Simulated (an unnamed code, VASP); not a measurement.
**SnO2 in VASP and in the unnamed code**

The input POSCAR:

```
SnO2
1.0
    4.6653622500      0.0000000000      0.0000000000
    0.0000000000      4.6653622500      0.0000000000
    0.0000000000      0.0000000000      3.1360786656
Sn O
2 4
Direct
    0.0000000000      0.0000000000      0.0000000000
    0.5000000000      0.5000000000      0.5000000000
    0.3046499520      0.3046499520      0.0000000000
    0.1953500480      0.8046499520      0.5000000000
    0.8046499520      0.1953500480      0.5000000000
    0.6953500480      0.6953500480      0.0000000000
```

Contents of INCAR.step1:

```
SYSTEM = SnO2
  PREC = Accurate
  ENCUT = 520
  ISMEAR = 0
  SIGMA = 0.01
  LREAL = .FALSE.
  LASPH = .TRUE.
  NELM = 60
  NBANDS = 35
  GGA = PE
  ALGO = Normal
  EDIFF = 1E-4
  LWAVE = .TRUE.
  LCHARG = .FALSE.
```

The input INCAR.step2:

```
SYSTEM = SnO2
  PREC = Accurate
  ENCUT = 520
  EDIFF = 1E-7
  ISMEAR = 0
  SIGMA = 0.01
  LREAL = .FALSE.
  LASPH = .TRUE.
  NELM = 60
  ALGO = Normal
  ISIF = 2
  LWAVE = .FALSE.
  LCHARG = .FALSE.
  METAGGA = R2SCAN
  LMIXTAU = .TRUE.
  NBANDS = 35
  ISTART = 1
```

The input KPOINTS:

```
Automatic mesh
0
G
  6 6 8
  0 0 0
```

Input for the unnamed code:

```yaml
crystal:
  lattice:
    - [4.66536225, 0.0, 0.0]
    - [0.0, 4.66536225, 0.0]
    - [0.0, 0.0, 3.1360786656]
  atoms:
    - { symbol: Sn, position: [0.0, 0.0, 0.0] }
    - { symbol: Sn, position: [0.5, 0.5, 0.5] }
    - { symbol: O, position: [0.304649952, 0.304649952, 0.0] }
    - { symbol: O, position: [0.195350048, 0.804649952, 0.5] }
    - { symbol: O, position: [0.804649952, 0.195350048, 0.5] }
    - { symbol: O, position: [0.695350048, 0.695350048, 0.0] }
kpoints:
  mp_grid: { grid: [6, 6, 8] }
  band_path:
    path:
      - [0.0, 0.0, 0.0]
      - [0.0, 0.5, 0.0]
      - [0.5, 0.5, 0.0]
      - [0.0, 0.0, 0.5]
      - [0.0, 0.5, 0.5]
      - [0.5, 0.5, 0.5]
    npoints: 1
hamiltonian:
  xc: r2scan
scf:
  occupations: { method: fixed }
  n_extra_bands: 5
output:
  forces: true
  stress: true
  eigenvalues: true
```

Change from the starting cell: hydrostatic strain -2.0%.

Alike in both runs: task single point; functional r2SCAN; k mesh 6 × 6 × 8; no spin polarisation.

|  | VASP | unnamed code |
| --- | --- | --- |
| version | VASP 6.6.1 | unnamed code |
| potentials or method | VASP PAW PBE potentials, release 64 (Sn_d, O) | plane waves, PAW |
| plane-wave cutoff (eV) | 520 | 500 |
| occupations | gaussian, width 0.01 eV | fixed |
| valence electrons in the cell | 52 | 52 |

The unnamed code gave:

```
gap on the k mesh at the Fermi level (eV)                     : 2.49
pressure (GPa)                                                : 14.8
traceless stress, the component that is largest in VASP (GPa) : 2.29
rms of the force components (eV/Å)                            : 0.000
```

Problem. Estimate VASP's values.

Solution. gap on the k mesh at the Fermi level (eV): 2.53; pressure (GPa): 16.2; traceless stress, the component that is largest in VASP (GPa): 2.69; rms of the force components (eV/Å): 0.012.

VASP's potentials were made for PBE, not for r2SCAN. Atom by atom the forces differ by 0.012 eV/Å (rms over components).

Cost of the runs:

|  | VASP | unnamed code |
| --- | --- | --- |
| wall time | not given | 6.5 s |
| run on | 1 core | 2 threads |
| processor | Intel Xeon 6975P-C (Granite Rapids) | AMD EPYC 7R13 (Zen 3) |
| launch command | `mpirun -np 1 vasp_std > vasp.out` | `dft run input.yaml --threads 2 --pin off --max-ram 20275MiB --backend cpu --events-out ev --progress --plain --runs-dir out` |

Each time is that of a single run on a shared host, so it is rough. A run may also have computed things that aren't shown. The unnamed code was a development build. These times show the scale of the cost.
